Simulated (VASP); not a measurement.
## MoS2 (CdI2 type): electric field gradients with PBE

The system is MoS2 (CdI2 type).

```
CELL_PARAMETERS angstrom
3.19204 0.00000 0.00000
-1.59602 2.76439 0.00000
0.00000 0.00000 6.88365
ATOMIC_POSITIONS crystal
Mo 0.00000 0.00000 0.00000
S 0.33333 0.66667 0.23024
S 0.66667 0.33333 0.76976
```

```yaml
Program: VASP 6.6.1
Task: electric field gradients
Functional: PBE
Potentials_or_basis: VASP PAW PBE potentials, release 64 (Mo_sv, S)
Cutoff: 520 eV
k_mesh: 11 × 11 × 6
Occupations: fermi-dirac, width 0.03 eV
Spin: no spin polarisation
Dipole_correction: no
Further_INCAR_settings: ALGO = Normal; EDIFF = 1e-08; NBANDS = 20
```

```yaml
Pressure: -0.1 GPa
Largest_force: 0.007 eV/Å
Band_gap_on_the_k_mesh: zero (bands 13 and 14 overlap by 0.43 eV)
Largest_electric_field_gradient_by_atom: Mo -94.1; S -49.9 V/Å²
```

Forces on the atoms (eV/Å):
```
Mo   0.000  0.000  0.000
S    0.000  0.000 -0.007
S    0.000  0.000  0.007
```

Levels at points of the mesh, in eV from the Fermi level:
```
           k point  band 10  band 11  band 12  band 13  band 14  band 15  band 16  band 17
(0.00, 0.00, 0.00)    -2.47    -1.26    -0.96    -0.96    -0.27    -0.27     3.09     3.09
(0.00, 0.00, 0.50)    -3.48    -0.96    -0.96    -0.61    -0.29    -0.29     3.14     3.14
```

Electric field gradients, principal values (V/Å²):
| atom | least | middle | greatest (by size) |
| --- | --- | --- | --- |
| 1 Mo | 47.041 | 47.043 | -94.083 |
| 2 S | 24.969 | 24.971 | -49.940 |
| 3 S | 24.969 | 24.971 | -49.940 |

It took 4.6 min on 1 thread of AMD EPYC 7R13 (shared host), peak memory 0.21 GiB.

Caveat: without QUAD_EFG the Cq values of the log hold for a quadrupole moment of 1 mb, not for the nuclei; this functional lacks dispersion, which binds layers or chains, so the pressure and a relaxed spacing across them are unreliable.
